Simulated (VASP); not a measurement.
The system is Co.

```
CELL_PARAMETERS angstrom
2.42715 0.00000 0.00000
-1.21357 2.10197 0.00000
0.00000 0.00000 3.91265
ATOMIC_POSITIONS crystal
Co 0.33333 0.66667 0.25000
Co 0.66667 0.33333 0.75000
```

Base run:

| Property | Result |
| --- | --- |
| Program | VASP 6.6.1 |
| Functional | r2SCAN |
| Potentials or basis | VASP PAW PBE potentials, release 64 (Co) |
| Cutoff | 520 eV |
| k mesh | 15 × 15 × 8 |
| Occupations | gaussian, width 1 eV |
| Spin | no spin polarisation |

Its results: band gap on the k mesh zero (bands 9 and 10 overlap by 1.70 eV); pressure 7.9 GPa.

The run is repeated on the same cell with these changes: occupations from gaussian, width 1 eV to gaussian, width 0.2 eV. What comes out?

Band gap on the k mesh zero (bands 9 and 10 overlap by 1.69 eV); pressure -0.2 GPa.

Caveats: the PAW data sets were made with another functional, which shifts forces and pressure a little; the run has no spin polarisation; the cell stands under pressure (at least some runs); so wide a smearing shifts energies and pressures (at least some runs).

Cost: of two timed runs behind this (r2SCAN single point; inputs of 2 atoms), the shorter took 2.4 min of wall time and the longer 2.5 min, on one MPI rank of Intel Xeon Platinum 8259CL (Skylake/Cascade Lake). Launch command: `mpirun -np 1 vasp_std > vasp.out`. The hosts were shared with other jobs, which can slow a run.
